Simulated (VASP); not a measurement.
A run of VASP 6.6.1 is set up as follows.

File INCAR:

```
  PREC = Accurate
  ENCUT = 520
  EDIFF = 1E-6
  ISMEAR = 0
  SIGMA = 0.15
  LREAL = F
  LASPH = T
  NELM = 80
  ALGO = Fast
  ISIF = 2
  LWAVE = F
  LCHARG = F
  GGA = PS
  NBANDS = 13
```

KPOINTS

```
regular mesh
0
Gamma
  16 16 16
```

The input POSCAR:

```
AlCo
1.0
    2.8194032100      0.0000000000      0.0000000000
    0.0000000000      2.8194032100      0.0000000000
    0.0000000000      0.0000000000      2.8194032100
Al Co
1 1
Direct
    0.0000000000      0.0000000000      0.0000000000
    0.5931048099      0.5000000000      0.5000000000
```

Potentials or basis: VASP PAW PBE potentials, release 64 (Al, Co).

Command:

```bash
$ cat potpaw_PBE.64/Al/POTCAR potpaw_PBE.64/Co/POTCAR > POTCAR
$ mpirun -np 1 vasp_std > vasp.out
```

Question: What does it give for the band gap on the k mesh?

Answer: Zero (bands 6 and 7 overlap by 2.53 eV).

Question: What does it give for the pressure?

Answer: 6.2 GPa.

Question: Predict the largest force.

Answer: 2.088 eV/Å.

Stress tensor (GPa, compression positive):
```
3.05 0.00 0.00
0.00 7.82 0.00
0.00 0.00 7.82
```

Caveat: the cell differs from its parent crystal (all Co atoms moved +0.263 Å, as atom 2 along Cartesian [1 0 0]); the cell stands under pressure; the PAW data sets were made with another functional, which shifts forces and pressure a little; the run has no spin polarisation. Spin polarisation is off, so any magnetic state and its effect on volume and gap are missing.

The PBEsol single point behind this (2 atoms in its input) took 1.8 min on one MPI rank of Intel Xeon 8259CL. The host was shared with other jobs.
